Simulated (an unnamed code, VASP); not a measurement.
**One calculation of HfTe3, two programs**

```xyz
8
Lattice="5.9468 0.0000 0.0000 0.0000 3.9845 0.0000 -1.4191 0.0000 10.3216" Properties=species:S:1:pos:R:3 pbc="T T T"
Hf    1.4826    2.9884    1.6414
Hf    3.0451    0.9961    8.6802
Te    1.6436    2.9884    7.0184
Te    2.8841    0.9961    3.3032
Te    4.4648    2.9884    0.5112
Te    0.0628    0.9961    9.8104
Te    4.4106    2.9884    6.9498
Te    0.1171    0.9961    3.3718
```

Alike in both runs: task single point; functional LDA; k mesh 4 × 4 × 2; occupations gaussian, width 0.1 eV; no spin polarisation.

|  | VASP | unnamed code |
| --- | --- | --- |
| version | VASP 6.6.1 | unnamed code |
| potentials or method | VASP PAW LDA potentials, release 64 (Hf_pv, Te) | scalar-relativistic, plane waves, PAW |
| plane-wave cutoff (eV) | 500 | 420 |
| valence electrons in the cell | 56 | 148 |

The unnamed code gave:

* gap on the k mesh at the Fermi level (eV): none
* pressure (GPa): -3.7
* traceless stress, the component that is largest in VASP (GPa): 1.19
* rms of the force components (eV/Å): 0.258

**Question.** Estimate VASP's values.

**Answer.** gap on the k mesh at the Fermi level (eV): none; pressure (GPa): -3.6; traceless stress, the component that is largest in VASP (GPa): 1.27; rms of the force components (eV/Å): 0.265.

LDA's correlation is that of Perdew and Zunger in VASP and of Perdew and Wang (1992) in the unnamed code. Atom by atom the forces differ by 0.011 eV/Å (rms over components). A gap of «none» marks a metal or a gap that the smearing closes. VASP's potentials hold 56 valence electrons a cell and the unnamed code's 148, so a difference there can come from the potentials and not from the codes.

The k mesh is coarse, so the values compare programs but aren't converged. Spin-orbit coupling is off throughout.

Run times:

- unnamed code: 8.6 s of wall time on 4 threads of an Intel Xeon at 2.5 GHz (Skylake/Cascade Lake), started by `dft run input.yaml --threads 4 --pin off --max-ram 10240MiB --backend cpu --events-out ev --progress --plain --runs-dir out`.

Each time is that of a single run on a host shared with other jobs, which can slow it. A run may also have computed things that aren't shown. The unnamed code was a development build.
